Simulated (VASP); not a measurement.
Input of a VASP 6.6.1 run:

File POSCAR:

```
Al15RuO24
1.0
    2.4039417622      1.3879164235      4.3742070937
   -4.8078835245      2.7758328471      8.7484141875
    0.0000000000     -5.5516656942      8.7484141875
Al Ru O
15 1 24
Direct
    0.6506438365      0.3224102287      0.3185696588
    0.1496626393      0.0745733750      0.0727542015
    0.3580059377      0.1729024225      0.1741253771
    0.6484669492      0.3223216578      0.8266774337
    0.8532443366      0.4266742238      0.9249395927
    0.1562690933      0.0706569342      0.5746686880
    0.3516668683      0.1742757782      0.6781493938
    0.6446647038      0.8265835544      0.3244553415
    0.8561132034      0.9249744848      0.4253637872
    0.1502384817      0.5761717421      0.0714288083
    0.3501888823      0.6811567143      0.1715257038
    0.6511106479      0.8238517571      0.8228052802
    0.8534809960      0.9264028810      0.9255161331
    0.1453103719      0.5744758060      0.5753291151
    0.3523096426      0.6757291092      0.6775106219
    0.8486223435      0.4246657060      0.4239047562
    0.4454537774      0.0279101888      0.3740765425
    0.9479294692      0.1235642170      0.2767683820
    0.0624906985      0.3747052276      0.2108901460
    0.7517887574      0.2216900282      0.0272064362
    0.2782461023      0.2657641035      0.4743745645
    0.5543331518      0.4722307543      0.1237629672
    0.4459046795      0.0275346866      0.8749450507
    0.9457509403      0.1246316998      0.7780360849
    0.0568691651      0.3747313507      0.7215705983
    0.7566905437      0.2110132048      0.5315576647
    0.2502054284      0.2765585707      0.9720082255
    0.5348749291      0.4737168017      0.6389451495
    0.4227895387      0.5306306341      0.3742523995
    0.9454939595      0.6397036083      0.2657773529
    0.0582657234      0.8775789263      0.2206431308
    0.7509788462      0.7225320410      0.0273786529
    0.2514617887      0.7770045829      0.4719433403
    0.5584498556      0.9732281053      0.1236258153
    0.4453289121      0.5290176892      0.8756032064
    0.9394770562      0.6258759618      0.7794448495
    0.0585489266      0.8739746226      0.7223623937
    0.7498400410      0.7221784491      0.5272450726
    0.2534625722      0.7805728762      0.9685008382
    0.5612101671      0.9676782692      0.6257798831
```

The input INCAR.step1:

```
PREC     = Accurate       # precision mode
ENCUT    = 580            # plane-wave cutoff, eV
ISMEAR   = -1             # smearing method
SIGMA    = 0.01           # smearing width, eV
LREAL    = Auto         
LASPH    = True           # aspherical terms in the spheres
NELM     = 200            # most SCF steps
ISPIN    = 2              # spin polarisation
MAGMOM   = 0 0 0 0 0 0 0 0 0 0 0 0 0 0 0 0.69 0 0 0.01 0 0.02 0 0 0 0 0.02 0 0.02 0.01 0.03 0 0 0 0 0 0 0 0 0 0 # initial moments
NUPDOWN  = 1.0            # fixed moment
LMAXMIX  = 4              # l up to which the mixer works
NBANDS   = 132            # bands
GGA      = PE             # functional
ALGO     = Normal         # electronic algorithm
EDIFF    = 1E-5           # SCF threshold, eV
LWAVE    = True           # write WAVECAR
LCHARG   = False          # write CHGCAR
GGA_COMPAT= False
```

INCAR.step2

```
PREC     = Accurate       # precision mode
ENCUT    = 580            # plane-wave cutoff, eV
EDIFF    = 1E-6           # SCF threshold, eV
ISMEAR   = -1             # smearing method
SIGMA    = 0.01           # smearing width, eV
LREAL    = Auto         
LASPH    = True           # aspherical terms in the spheres
NELM     = 200            # most SCF steps
ALGO     = Normal         # electronic algorithm
ISIF     = 2              # what is computed and relaxed
LWAVE    = False          # write WAVECAR
LCHARG   = False          # write CHGCAR
ISPIN    = 2              # spin polarisation
MAGMOM   = 0 0 0 0 0 0 0 0 0 0 0 0 0 0 0 0.69 0 0 0.01 0 0.02 0 0 0 0 0.02 0 0.02 0.01 0.03 0 0 0 0 0 0 0 0 0 0 # initial moments
LORBIT   = 11             # projections on sites
NUPDOWN  = 1.0            # fixed moment
LMAXMIX  = 4              # l up to which the mixer works
METAGGA  = R2SCAN         # meta-GGA
LMIXTAU  = True         
NBANDS   = 132            # bands
ISTART   = 1            
GGA_COMPAT= False
```

The input KPOINTS:

```
Automatic mesh
0
Gamma
  1 1 1
  0.25 0.25 0.25
```

Potentials or basis: VASP PAW PBE potentials, release 64 (Al, Ru_pv, O).

The run is started by

```console
$ cat potpaw_PBE.64/Al/POTCAR potpaw_PBE.64/Ru_pv/POTCAR potpaw_PBE.64/O/POTCAR > POTCAR
$ cp INCAR.step1 INCAR
$ mpirun -np 1 vasp_std > vasp.out
$ cp INCAR.step2 INCAR
$ mpirun -np 1 vasp_std > vasp.out
```

Task: Estimate the pressure.

Result: -3.5 GPa.

Task: What does it give for the largest force?

Result: 0.155 eV/Å.

Forces in eV/Å, atoms in the order of the input:
```
Al   0.033 -0.004 -0.033
Al   0.000 -0.004  0.045
Al  -0.002  0.014 -0.063
Al  -0.029 -0.018  0.037
Al  -0.013 -0.006 -0.030
Al   0.045 -0.025  0.030
Al   0.029  0.013 -0.063
Al   0.015  0.040  0.032
Al  -0.012  0.015 -0.033
Al  -0.014  0.055  0.038
Al  -0.032 -0.014 -0.068
Al  -0.005 -0.005  0.022
Al   0.012 -0.011 -0.040
Al  -0.043 -0.036  0.046
Al   0.017 -0.031 -0.045
Ru   0.025  0.006  0.122
O    0.034 -0.004 -0.007
O    0.003  0.032  0.006
O    0.018  0.006 -0.038
O   -0.020  0.030 -0.012
O    0.124 -0.036  0.035
O   -0.031 -0.033 -0.004
O    0.026  0.005  0.006
O    0.006  0.049  0.006
O   -0.010 -0.016 -0.008
O   -0.004 -0.044 -0.041
O    0.017 -0.018  0.003
O   -0.118 -0.088  0.048
O   -0.021  0.023 -0.026
O   -0.032  0.139  0.040
O   -0.014 -0.033  0.007
O   -0.011  0.023  0.002
O    0.034 -0.023 -0.004
O   -0.042 -0.008  0.012
O    0.034  0.002  0.003
O    0.015  0.031 -0.008
O   -0.016 -0.018 -0.002
O   -0.011  0.023 -0.008
O    0.020 -0.031  0.004
O   -0.026  0.000 -0.013
```

Caveat: the k points lie up to 1.22 Å⁻¹ apart, too coarse for converged energies, forces and pressures; the PAW data sets were made with another functional, which shifts forces and pressure a little; the total moment is fixed, so each spin has its own Fermi level and the state may be an excited one.

Cost: the r2SCAN single point behind this (40 atoms in its input) needed 31 min of wall time on one MPI rank of virtual AMD Turin. The host was shared, so the time is rough.
